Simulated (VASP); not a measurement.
## Be6S: relaxation of cell and atoms with PBE

Be6S:

```xyz
7
Lattice="3.8905 0.0000 0.0000 -1.9453 3.3693 0.0000 0.0000 0.0000 5.4939" Properties=species:S:1:pos:R:3 pbc="T T T"
Be    1.2946    2.2422    1.8511
Be    1.3014    0.0000    1.8511
Be   -0.6507    1.1270    1.8511
Be    2.5891    0.0000    3.6428
Be   -1.2946    2.2422    3.6428
Be    0.6507    1.1270    3.6428
S     0.0000    0.0000    0.0000
```

```json
{
  "Program": "VASP 6.6.1",
  "Task": "relaxation of cell and atoms",
  "Functional": "PBE",
  "Potentials or basis": "VASP PAW PBE potentials, release 64 (Be, S)",
  "Cutoff": "600 eV",
  "k mesh": "12 × 12 × 6",
  "Occupations": "gaussian, width 0.1 eV",
  "Spin": "no spin polarisation",
  "Dipole correction": "no",
  "Further INCAR settings": "ALGO = Normal; EDIFF = 1e-06; IBRION = 2; EDIFFG = -0.01; NSW = 100; ISIF = 3"
}
```

```yaml
Relaxed_volume: 10.38 Å³/atom
Relaxed_cell: a = 3.877 Å, b = 3.877 Å, c = 5.579 Å, α = 90.00°, β = 90.00°, γ = 120.00°
Space_group_after_relaxing_to_0.1_Å: P-31m (No. 162)
Energy_gained_by_relaxing: 1.6 meV/atom
Ionic_steps: 5
Pressure_after_relaxing: -0.1 GPa
Largest_force_after_relaxing: 0.005 eV/Å
Band_gap_on_the_k_mesh: zero (bands 9 and 10 overlap by 0.66 eV)
```

Forces on the atoms (eV/Å):
```
Be   0.002  0.004 -0.001
Be  -0.005  0.000 -0.001
Be   0.002 -0.004 -0.001
Be   0.005  0.000  0.001
Be  -0.002  0.004  0.001
Be  -0.002 -0.004  0.001
S    0.000  0.000  0.000
```

Stress tensor (GPa, compression positive):
```
-0.11  0.00  0.00
 0.00 -0.11  0.00
 0.00  0.00 -0.02
```

Step by step:
| step | energy change (eV) | largest force (eV/Å) | pressure (GPa) | volume (Å³) |
| --- | --- | --- | --- | --- |
| 1 | 0.0000 | 0.0953 | 0.71 | 72.02 |
| 2 | -0.0081 | 0.0457 | 0.08 | 72.49 |
| 3 | -0.0104 | 0.0173 | -0.56 | 73.01 |
| 4 | -0.0105 | 0.0156 | -0.48 | 72.95 |
| 5 | -0.0114 | 0.0049 | -0.08 | 72.63 |

Final structure:
```
Be S
1.0
     3.87692    0.00000    0.00000
    -1.93846    3.35751    0.00000
     0.00000    0.00000    5.57946
Be S
6 1
Direct
  0.66499 0.66499 0.33520
  0.33501 0.00000 0.33520
  0.00000 0.33501 0.33520
  0.66499 0.00000 0.66480
  0.00000 0.66499 0.66480
  0.33501 0.33501 0.66480
  0.00000 0.00000 0.00000
```

Levels at points of the mesh, in eV from the Fermi level:
| k point | band 5 | band 6 | band 7 | band 8 | band 9 | band 10 | band 11 | band 12 | band 13 |
| --- | --- | --- | --- | --- | --- | --- | --- | --- | --- |
| (0.00, 0.00, 0.00) | -2.98 | -1.32 | -0.40 | 0.10 | 0.10 | 0.15 | 0.92 | 0.92 | 1.47 |
| (0.50, 0.00, 0.00) | -4.50 | -3.79 | -3.35 | -2.97 | -1.35 | 2.01 | 2.35 | 4.07 | 4.90 |
| (0.00, 0.00, 0.50) | -3.01 | -2.74 | -0.55 | -0.28 | 0.04 | 0.04 | 1.04 | 1.04 | 1.73 |
| (0.50, 0.00, 0.50) | -4.58 | -3.45 | -2.34 | -1.98 | -0.91 | 0.65 | 0.96 | 2.27 | 5.10 |

It took 2.6 min on 1 thread of Intel(R) Xeon(R) 6975P-C (Granite Rapids) (shared host), peak memory 0.28 GiB.

Caveat: semilocal functionals underestimate gaps, and a narrow one can read as zero.
